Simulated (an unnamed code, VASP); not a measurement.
**One calculation of ZrC, two programs**

```
CELL_PARAMETERS angstrom
0.00000 2.35021 2.35021
2.35021 0.00000 2.35021
2.35021 2.35021 0.00000
ATOMIC_POSITIONS crystal
Zr 0.50000 0.50000 0.50000
C 0.01596 0.01596 0.98404
```

Change from the starting cell: all C atoms moved +0.075 Å, as atom 2 along Cartesian [0 0 1].

Alike in both runs: task single point; functional PBE; k mesh 18 × 18 × 18; occupations gaussian, width 0.15 eV; no spin polarisation.

|  | VASP | unnamed code |
| --- | --- | --- |
| version | VASP 6.6.1 | unnamed code |
| potentials or method | VASP PAW PBE potentials, release 64 (Zr_sv, C) | scalar-relativistic, plane waves, PAW |
| plane-wave cutoff (eV) | 520 | 420 |
| valence electrons in the cell | 16 | 16 |

The unnamed code gave:

* gap on the k mesh at the Fermi level (eV): none
* pressure (GPa): 1.6
* traceless stress, the component that is largest in VASP (GPa): 0.98
* rms of the force components (eV/Å): 0.297

Q: Estimate VASP's values.

A: gap on the k mesh at the Fermi level (eV): none; pressure (GPa): 1.9; traceless stress, the component that is largest in VASP (GPa): 0.98; rms of the force components (eV/Å): 0.298.

Atom by atom the forces differ by 0.001 eV/Å (rms over components). A gap of «none» marks a metal or a gap that the smearing closes.

How long it took:

- unnamed code: 11 s of wall time on 1 thread of an Arm Neoverse V2, started by `dft run input.yaml --threads 1 --pin off --max-ram 2560MiB --backend cpu --events-out ev --progress --plain --runs-dir out`.

Each run was timed once on a shared host, so it is rough. A run may also have computed things that aren't shown. The unnamed code was a development build. These times show the scale of the cost.
